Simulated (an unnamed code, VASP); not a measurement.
**Two plane-wave programs on As**

```xyz
2
Lattice="3.5215 0.0000 0.0000 -1.7607 3.0497 0.0000 0.0000 0.0000 28.0000" Properties=species:S:1:pos:R:3 pbc="T T T"
As    0.0000    2.0331   14.6882
As    1.7607    1.0166   13.3118
```

Alike in both runs: functional LDA; k mesh 6 × 6 × 1; occupations gaussian, width 0.1 eV; no spin polarisation.

The unnamed code relaxed the structure, and its values are those at the end. VASP's run is a single point on that final structure, the one shown.

```csv
,VASP,unnamed code
version,VASP 6.6.1,unnamed code
potentials or method,"VASP PAW LDA potentials, release 64 (As_d)","scalar-relativistic, plane waves, PAW"
plane-wave cutoff (eV),400,420
valence electrons in the cell,30,30
```

|  | VASP | unnamed code | unnamed code less VASP |
| --- | --- | --- | --- |
| gap on the k mesh at the Fermi level (eV) | 1.46 | 1.46 | -0.005 |
| least direct gap on the mesh (eV) | 2.09 | 2.08 | -0.011 |
| rms of the force components (eV/Å) | 0.036 | 0.000 | -0.0364 |

LDA's correlation is that of Perdew and Zunger in VASP and of Perdew and Wang (1992) in the unnamed code.

Time and hardware:

- unnamed code: 15 s of wall time on 1 thread of an Intel Xeon Platinum 8375C (Ice Lake), started by `dft run input.yaml --threads 1 --pin off --max-ram 3072MiB --backend cpu --events-out ev --progress --plain --runs-dir out`.

Each run was timed once on a shared host, so it is rough. The unnamed code's time covers its whole relaxation, of 6 steps. The unnamed code was a development build. These times show the scale of the cost.
